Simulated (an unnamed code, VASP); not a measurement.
ZrTi3N4: VASP beside the unnamed code

```
Zr Ti N
1.0
     3.08469    0.00000    0.00000
     0.00000    3.08469    0.00000
     0.00000    0.00000    8.68915
Zr Ti N
1 3 4
Cartesian
  0.0000 0.0000 0.0000
  0.0000 0.0000 4.3446
  1.5423 1.5423 2.2817
  1.5423 1.5423 6.4074
  0.0000 0.0000 6.4448
  1.5423 1.5423 4.3446
  0.0000 0.0000 2.2444
  1.5423 1.5423 0.0000
```

Alike in both runs: functional PBE; k mesh 12 × 12 × 6; occupations gaussian, width 0.1 eV; no spin polarisation.

The unnamed code relaxed the structure, and its values are those at the end. VASP's run is a single point on that final structure, the one shown.

|  | VASP | unnamed code |
| --- | --- | --- |
| version | VASP 6.6.1 | unnamed code |
| potentials or method | VASP PAW PBE potentials, release 64 (Zr_sv, Ti_sv, N) | scalar-relativistic, plane waves, PAW |
| plane-wave cutoff (eV) | 520 | 420 |
| valence electrons in the cell | 68 | 68 |

```tsv
	VASP	unnamed code	unnamed code less VASP
gap on the k mesh at the Fermi level (eV)	none	none	-
pressure (GPa)	0.4	0.0	-0.38
rms of the force components (eV/Å)	0.004	0.000	-0.0039
```

A gap of «none» marks a metal or a gap that the smearing closes. The functional is the same, so the differences come from potentials, cutoffs and numerics.

Time and hardware:

|  | VASP | unnamed code |
| --- | --- | --- |
| wall time | not given | 7.3 s |
| run on | 1 core | 4 threads |
| processor | Intel Xeon 8259CL | Intel Xeon 6975P-C (Granite Rapids) |
| launch command | `mpirun -np 1 vasp_std > vasp.out` | `dft run input.yaml --threads 4 --pin off --max-ram 8192MiB --backend cpu --events-out ev --progress --plain --runs-dir out` |

Each run was timed once on a shared host, so it is rough. The unnamed code's time covers its whole relaxation, of 2 steps. The unnamed code was a development build.
